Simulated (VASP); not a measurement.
# Co in VASP: further runs

Co is run at these levels: PBEsol; tasks: single point.

All numbers are computed with VASP 6.6.1; they aren't measurements. Logs are shortened: lines on timing, memory, paths and dates and some standing lists are left out, and cuts for length are marked.

## Step 1: The cell of the first run

It takes space group Im-3m (No. 229, cubic). Conventional cell: a = 2.723 Å, b = 2.723 Å, c = 2.723 Å, α = 90.00°, β = 90.00°, γ = 90.00°. Within 3.1 Å of Co (site symmetry m-3m) lie 14 Co at 2.36 to 2.72 Å.

This isn't the form of Co at room conditions, which is hcp.

## Step 2: Single point, PBEsol

INCAR

```
SYSTEM = Co
PREC = Accurate
ENCUT = 690
EDIFF = 1E-6
ISMEAR = 0
SIGMA = 0.1
LREAL = .FALSE.
LASPH = .TRUE.
NELM = 120
ALGO = Normal
ISIF = 2
LWAVE = .FALSE.
LCHARG = .FALSE.
GGA = PS
NBANDS = 14
GGA_COMPAT = .FALSE.
```

KPOINTS

```
regular mesh
0
G
  28 28 28
  0 0 0
```

POSCAR

```
Co
1.0
   -1.3616542872      1.3616542872      1.3616542872
    1.3616542872     -1.3616542872      1.3616542872
    1.3616542872      1.3616542872     -1.3616542872
Co
1
Direct
    0.0000000000      0.0000000000      0.0000000000
```

Potentials or basis: VASP PAW PBE potentials, release 64 (Co_sv).

The run is started by

```
$ cat potpaw_PBE.64/Co_sv/POTCAR > POTCAR
$ mpirun -np 1 vasp_std > vasp.out
```

OUTCAR:

```text
SYSTEM = Co
   PREC = Accurate
   ENCUT = 690
   EDIFF = 1E-6
   ISMEAR = 0
   LREAL = .FALSE.
   LASPH = .TRUE.
   NELM = 120
   ISIF = 2
   GGA = PS

 ion  position               nearest neighbor table
   1  0.000  0.000  0.000-

  LATTYP: Found a body centered cubic cell.
 ALAT       =     2.7233085744

  Lattice vectors:

 A1 = (  -1.3616542872,   1.3616542872,   1.3616542872)
 A2 = (   1.3616542872,  -1.3616542872,   1.3616542872)
 A3 = (   1.3616542872,   1.3616542872,  -1.3616542872)

Analysis of symmetry for initial positions (statically):
=====================================================================
 Subroutine PRICEL returns:
 Original cell was already a primitive cell.

 Routine SETGRP: Setting up the symmetry group for a
 body centered cubic supercell.

 Subroutine GETGRP returns: Found 48 space group operations
 (whereof 48 operations were pure point group operations)
 out of a pool of 48 trial point group operations.

The static configuration has the point symmetry O_h .

Analysis of symmetry for dynamics (positions and initial velocities):
=====================================================================
 Subroutine PRICEL returns:
 Original cell was already a primitive cell.

 Routine SETGRP: Setting up the symmetry group for a
 body centered cubic supercell.

 Subroutine GETGRP returns: Found 48 space group operations
 (whereof 48 operations were pure point group operations)
 out of a pool of 48 trial point group operations.

The dynamic configuration has the point symmetry O_h .

 Subroutine INISYM returns: Found 48 space group operations
 (whereof 48 operations are pure point group operations),
 and found     1 'primitive' translations

----------------------------------------------------------------------------------------

                                     Primitive cell

  volume of cell :      10.0986

  direct lattice vectors                    reciprocal lattice vectors
    -1.361654287  1.361654287  1.361654287     0.000000000  0.367200401  0.367200401
     1.361654287 -1.361654287  1.361654287     0.367200401  0.000000000  0.367200401
     1.361654287  1.361654287 -1.361654287     0.367200401  0.367200401  0.000000000

  length of vectors
     2.358454408  2.358454408  2.358454408     0.519299787  0.519299787  0.519299787

[... 83 lines left out ...]
   NFREE  =      0    steps in history (QN), initial steepest desc. (CG)
   ISIF   =      2    stress and relaxation
   ISYM   =      2    0-nonsym 1-usesym 2-fastsym
   POTIM  = 0.5000    time-step for ionic-motion
   TEBEG  =    0.0;   TEEND  =   0.0 temperature during run
   PSTRESS=    0.0 pullay stress
   NELECT =      17.0000    total number of electrons
   NUPDOWN=      -1.0000    fix difference up-down
   EMIN   =  10.00;   EMAX   =-10.00  energy-range for DOS
   EFERMI =   0.00;   METHOD = LEGACY
   ISMEAR =     0;   SIGMA  =   0.10  broadening in eV -4-tet -1-fermi 0-gaus
   EFERMI_NEDOS =   21; number of points for ismear=-14 and -15
   IALGO  =     38    algorithm
   IMIX   =      4    mixing-type and parameters
     AMIX     =   0.40;   BMIX     =  1.00
     AMIX_MAG =   1.60;   BMIX_MAG =  1.00
  volume/ion in A,a.u.               =      10.10        68.15
  Fermi-wavevector in a.u.,A,eV,Ry     =   1.947471  3.680186 51.602033  3.792642
  Thomas-Fermi vector in A             =   2.975702
   LORBIT       =      0    0 simple, 1 ext, 2 COOP (PROOUT), +10 PAW based schemes
   GGA     = PS    functional components
   LHFCALC =     F    Hartree Fock is set to
   AEXX    =    0.0000 exact exchange contribution
   IVDW    =     0    specifies the selected vdW correction
   LEPSILON=     F    determine dielectric tensor
   LRPA    =     F    only Hartree local field effects (RPA)
 non-spin polarized calculation
 Gauss-broadening in eV      SIGMA  =   0.10
  energy-cutoff  :      690.00
  volume of cell :       10.10
 maximum number of plane-waves:       432
   NGX = 11   NGY = 11   NGZ = 11

 number of electron      16.9999970 magnetization

 Free energy of the ion-electron system (eV)
  ---------------------------------------------------
  ext. energy  EPLUGINS =         0.00000000
  ---------------------------------------------------
  free energy    TOTEN  =        -7.40843306 eV

  energy without entropy =       -7.38755053  energy(sigma->0) =       -7.39799179

 E-fermi :  12.8710     XC(G=0): -14.5672

 val. band max:       12.8687972831   @ k =   0.1786   0.1429  -0.0000
 cond. band min:      12.8716687145   @ k =   0.3571   0.1786   0.0714
 fundamental gap:      0.0028714314
 Fermi energy:        12.8710346345

 k-point     1 :       0.0000    0.0000    0.0000
  band No.  band energies     occupation
      1     -81.8375      2.00000
      2     -44.9950      2.00000
      3     -44.9950      2.00000
      4     -44.9950      2.00000
      5       3.5641      2.00000
      6      10.9138      2.00000
      7      10.9138      2.00000
      8      10.9138      2.00000
      9      12.5959      1.99990
     10      12.5959      1.99990
     11      39.1677      0.00000
     12      39.1677      0.00000
     13      39.1677      0.00000
     14      45.0781      0.00000
[... 377 lines left out ...]
      1     -81.7722      2.00000
      2     -45.3333      2.00000
      3     -45.1085      2.00000
      4     -44.9965      2.00000
      5       7.3803      2.00000
      6       9.9681      2.00000
      7      11.0013      2.00000
      8      12.4341      2.00000
      9      12.7653      1.86535
     10      13.1197      0.00044
     11      25.5629      0.00000
     12      33.3592      0.00000
     13      35.9514      0.00000
     14      38.4779      0.00000

 [... further k-points ...]

------------------------ aborting loop because EDIFF is reached ----------------------------------------

  FORCE on cell =-STRESS in cart. coord.  units (eV):
  Direction    XX          YY          ZZ          XY          YZ          ZX
  --------------------------------------------------------------------------------------
  -------------------------------------------------------------------------------------
  Total       -0.0599041     -0.0599041     -0.0599041     -0.0000000      0.0000000      0.0000000
  in kB       -9.5040076     -9.5040076     -9.5040076     -0.0000000      0.0000000      0.0000000
  external PRESSURE =      -9.5040076 kB  Pullay stress =       0.0000000 kB

 VOLUME and BASIS-vectors are now :
 -----------------------------------------------------------------------------
  energy-cutoff  :      690.00
  volume of cell :       10.10
      direct lattice vectors                 reciprocal lattice vectors
    -1.361654287  1.361654287  1.361654287     0.000000000  0.367200401  0.367200401
     1.361654287 -1.361654287  1.361654287     0.367200401  0.000000000  0.367200401
     1.361654287  1.361654287 -1.361654287     0.367200401  0.367200401  0.000000000

 POSITION                                       TOTAL-FORCE (eV/Angst)
 -----------------------------------------------------------------------------------
      0.00000      0.00000      0.00000        -0.000000     -0.000000      0.000000
 -----------------------------------------------------------------------------------
    total drift:                                0.000000     -0.000000      0.000000

  FREE ENERGIE OF THE ION-ELECTRON SYSTEM (eV)
  ---------------------------------------------------
  free  energy   TOTEN  =        -7.4084330566 eV

  energy  without entropy=       -7.3875505327  energy(sigma->0) =       -7.39799179
```

It took 65 s on 1 thread of Intel Xeon Platinum 8488C (Sapphire Rapids), shared host; peak memory 0.22 GiB.

What came out:

```
Free energy            : -7.4084 eV
Pressure               : -1.0 GPa
Band gap on the k mesh : zero (an odd number of electrons rules out a gap without spin polarisation)
```

Caveat: the PAW data sets were made with another functional, which shifts forces and pressure a little; the run has no spin polarisation.

## Step 3: Single point, PBEsol

This run uses another cell than the first one: it holds 3 atoms, not 1.

Changes to INCAR since step 2:

```diff
@@ -12,5 +12,7 @@
 LWAVE = .FALSE.
-LCHARG = .FALSE.
+LCHARG = .TRUE.
 GGA = PS
-NBANDS = 14
+LELF = .TRUE.
+LVHAR = .TRUE.
+NBANDS = 32
 GGA_COMPAT = .FALSE.
```

KPOINTS

```
Automatic mesh
0
G
  6 6 6
  0 0 0
```

POSCAR

```
Co
1.0
    3.8470883069      0.0000000000      0.0000000000
   -1.9235441535      3.3316762044      0.0000000000
    0.0000000000      0.0000000000      2.3668861341
Co
3
Direct
    0.3333635528      0.0000000000      0.3333333333
    0.0000000000      0.3333635528      0.6666666667
    0.6666364472      0.6666364472      0.0000000000
```

Potentials or basis: VASP PAW PBE potentials, release 64 (Co_sv).

The run is started by

```
$ cat potpaw_PBE.64/Co_sv/POTCAR > POTCAR
$ mpirun -np 1 vasp_std > vasp.out
```

OUTCAR:

```text
SYSTEM = Co
   PREC = Accurate
   ENCUT = 690
   EDIFF = 1E-6
   ISMEAR = 0
   LREAL = .FALSE.
   LASPH = .TRUE.
   NELM = 120
   ISIF = 2
   GGA = PS

 ion  position               nearest neighbor table
   1  0.333  0.000  0.333-   3 2.36   3 2.36   2 2.36   2 2.36   3 2.36   2 2.36
   2  0.000  0.333  0.667-   3 2.36   3 2.36   1 2.36   1 2.36   3 2.36   1 2.36
   3  0.667  0.667  0.000-   2 2.36   1 2.36   2 2.36   1 2.36   1 2.36   2 2.36

  LATTYP: Found a hexagonal cell.
 ALAT       =     3.8470883069
 C/A-ratio  =     0.6152409161

  Lattice vectors:

 A1 = (   3.8470883069,   0.0000000000,   0.0000000000)
 A2 = (  -1.9235441535,   3.3316762044,   0.0000000000)
 A3 = (   0.0000000000,   0.0000000000,   2.3668861341)

Analysis of symmetry for initial positions (statically):
=====================================================================
 Subroutine PRICEL returns:
 Original cell was already a primitive cell.

 Routine SETGRP: Setting up the symmetry group for a
 hexagonal supercell.

 Subroutine GETGRP returns: Found  6 space group operations
 (whereof  2 operations were pure point group operations)
 out of a pool of 24 trial point group operations.

[... 166 lines left out ...]

 E-fermi :  12.8706     XC(G=0): -14.5563

 val. band max:       12.8701518679   @ k =   0.3333   0.0000   0.3333
 cond. band min:      12.8751365324   @ k =   0.1667   0.1667   0.3333
 fundamental gap:      0.0049846646
 Fermi energy:        12.8706278131

 k-point     1 :       0.0000    0.0000    0.0000
  band No.  band energies     occupation
      1     -81.8361      2.00000
      2     -81.7401      2.00000
      3     -81.7401      2.00000
      4     -45.3086      2.00000
      5     -45.3084      2.00000
      6     -45.3084      2.00000
[... 829 lines left out ...]
     31      21.4577      0.00000
     32      24.3761      0.00000

 [... further k-points ...]

------------------------ aborting loop because EDIFF is reached ----------------------------------------

  FORCE on cell =-STRESS in cart. coord.  units (eV):
  Direction    XX          YY          ZZ          XY          YZ          ZX
  --------------------------------------------------------------------------------------
  -------------------------------------------------------------------------------------
  Total       -0.2108679     -0.2108679     -0.2413964      0.0000000      0.0000000     -0.0000000
  in kB      -11.1364994    -11.1364994    -12.7487919      0.0000000      0.0000000     -0.0000000
  external PRESSURE =     -11.6739302 kB  Pullay stress =       0.0000000 kB

 VOLUME and BASIS-vectors are now :
 -----------------------------------------------------------------------------
  energy-cutoff  :      690.00
  volume of cell :       30.34
      direct lattice vectors                 reciprocal lattice vectors
     3.847088307  0.000000000  0.000000000     0.259936846  0.150074608  0.000000000
    -1.923544153  3.331676204  0.000000000     0.000000000  0.300149216  0.000000000
     0.000000000  0.000000000  2.366886134     0.000000000  0.000000000  0.422496032

 POSITION                                       TOTAL-FORCE (eV/Angst)
 -----------------------------------------------------------------------------------
      1.28248      0.00000      0.78896        -0.000892      0.000000     -0.000000
     -0.64124      1.11066      1.57792         0.000446     -0.000773      0.000000
      1.28230      2.22102      0.00000         0.000446      0.000773      0.000000
 -----------------------------------------------------------------------------------
    total drift:                               -0.000000     -0.000001     -0.000000

  FREE ENERGIE OF THE ION-ELECTRON SYSTEM (eV)
  ---------------------------------------------------
  free  energy   TOTEN  =       -22.1651347938 eV

  energy  without entropy=      -22.0980168983  energy(sigma->0) =      -22.13157585
```

OSZICAR:

```text
N       E                     dE             d eps       ncg     rms          rms(c)
DAV:   1     0.123900578190E+04    0.12390E+04   -0.32896E+04  2704   0.590E+03
DAV:   2     0.140873660805E+03   -0.10981E+04   -0.10690E+04  2960   0.135E+03
DAV:   3    -0.201872672890E+02   -0.16106E+03   -0.15786E+03  3200   0.544E+02
DAV:   4    -0.261093880903E+02   -0.59221E+01   -0.58767E+01  3128   0.100E+02
DAV:   5    -0.264660539703E+02   -0.35667E+00   -0.35650E+00  3312   0.273E+01    0.222E+01
DAV:   6    -0.231024578699E+02    0.33636E+01   -0.37043E+01  3128   0.133E+02    0.128E+01
DAV:   7    -0.221900281795E+02    0.91243E+00   -0.54522E+00  2816   0.551E+01    0.202E+00
DAV:   8    -0.221714686631E+02    0.18560E-01   -0.14928E-01  3112   0.550E+00    0.771E-01
DAV:   9    -0.221651693684E+02    0.62993E-02   -0.12343E-02  3264   0.274E+00    0.168E-01
DAV:  10    -0.221651376920E+02    0.31676E-04   -0.69284E-04  3016   0.418E-01    0.679E-02
DAV:  11    -0.221651342612E+02    0.34308E-05   -0.53806E-05  3072   0.143E-01    0.106E-02
DAV:  12    -0.221651347938E+02   -0.53252E-06   -0.19693E-06  1976   0.364E-02
   1 F= -.22165135E+02 E0= -.22131576E+02  d E =-.671179E-01
```

stdout:

```text
POSCAR found type information on POSCAR Co
 POSCAR found :  1 types and       3 ions
 scaLAPACK will be used
 -----------------------------------------------------------------------------
|                                                                             |
|                                                                             |
|     You enforced a specific xc type in the INCAR file but a different       |
|     I HOPE YOU KNOW WHAT YOU ARE DOING!                                     |
|                                                                             |
 -----------------------------------------------------------------------------

 LDA part: xc-table for (Slater+PW92), standard interpolation
 POSCAR, INCAR and KPOINTS ok, starting setup
 FFT: planning ... GRIDC
 FFT: planning ... GRID_SOFT
 FFT: planning ... GRID
 WAVECAR not read
 entering main loop
```

It took 22 s on 1 thread of Intel Xeon Platinum 8488C (Sapphire Rapids), shared host; peak memory 0.18 GiB.

What came out:

```yaml
Free_energy: -22.1651 eV
Pressure: -1.2 GPa
Band_gap_on_the_k_mesh: zero (an odd number of electrons rules out a gap without spin polarisation)
```

Levels at points of the mesh, in eV from the Fermi level:
| k point | band 22 | band 23 | band 24 | band 25 | band 26 | band 27 | band 28 | band 29 | band 30 | band 31 |
| --- | --- | --- | --- | --- | --- | --- | --- | --- | --- | --- |
| (0.00, 0.00, 0.00) | -1.91 | -0.28 | -0.28 | -0.11 | -0.11 | -0.11 | -0.11 | 7.36 | 7.37 | 7.37 |
| (0.50, 0.00, 0.00) | -0.69 | -0.32 | -0.14 | -0.14 | -0.07 | 0.08 | 0.08 | 0.28 | 0.98 | 8.10 |
| (0.00, 0.00, 0.50) | -0.15 | -0.15 | -0.15 | 0.68 | 0.69 | 0.69 | 2.50 | 2.50 | 10.44 | 10.44 |
| (0.50, 0.00, 0.50) | -0.51 | -0.32 | -0.05 | 0.22 | 0.36 | 0.36 | 0.98 | 4.52 | 4.52 | 8.03 |

Caveat: the k points lie up to 0.44 Å⁻¹ apart, too coarse for converged energies and pressures of a metal; the PAW data sets were made with another functional, which shifts forces and pressure a little; the run has no spin polarisation. Spin polarisation is off, so any magnetic state and its effect on volume and gap are missing.
